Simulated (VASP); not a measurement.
Mg:

```xyz
2
Lattice="3.1720 0.0000 0.0000 -1.5860 2.7471 0.0000 0.0000 0.0000 5.1412" Properties=species:S:1:pos:R:3 pbc="T T T"
Mg    0.0000    1.8314    1.2853
Mg    1.5860    0.9157    3.8559
```

```yaml
Program: VASP 6.6.1
Task: relaxation of cell and atoms
Functional: LDA
Potentials_or_basis: VASP PAW LDA potentials, release 64 (Mg)
Cutoff: 600 eV
k_mesh: 18 × 18 × 8
Occupations: gaussian, width 0.1 eV
Spin: no spin polarisation
```

At the start: pressure -1.7 GPa; volume 22.40 Å³/atom.

**Question.** Where does the relaxation end?

**Answer.** Over 7 steps the energy falls by 5.5 meV/atom and the volume is 21.41 Å³/atom (-4.4 %); space group P6_3/mmc (No. 194, to 0.1 Å) before and after.

The path:
```tsv
step	energy change (eV)	largest force (eV/Å)	pressure (GPa)	volume (Å³)
1	0.0000	0.0000	-1.67	44.80
2	-0.0102	0.0000	-0.43	43.31
3	-0.0109	0.0000	0.01	42.84
4	-0.0109	0.0000	0.04	42.80
5	-0.0110	0.0000	0.04	42.81
6	-0.0111	0.0000	0.03	42.82
7	-0.0111	0.0000	0.03	42.82
```

Final structure:
```cif
data_structure
_symmetry_space_group_name_H-M 'P 1'
_symmetry_Int_Tables_number 1
_cell_length_a 3.1358
_cell_length_b 3.1358
_cell_length_c 5.0276
_cell_angle_alpha 90.000
_cell_angle_beta 90.000
_cell_angle_gamma 120.000
_cell_volume 42.82
loop_
_atom_site_label
_atom_site_type_symbol
_atom_site_fract_x
_atom_site_fract_y
_atom_site_fract_z
_atom_site_occupancy
Mg1 Mg 0.33333 0.66667 0.25000 1
Mg2 Mg 0.66667 0.33333 0.75000 1
```

The LDA cell relaxation behind this (2 atoms in its input) needed 1.9 min (wall time) on one MPI rank of Intel Xeon 8481C. Launch command: `mpirun -np 1 vasp_std > vasp.out`. The host was shared with other jobs.
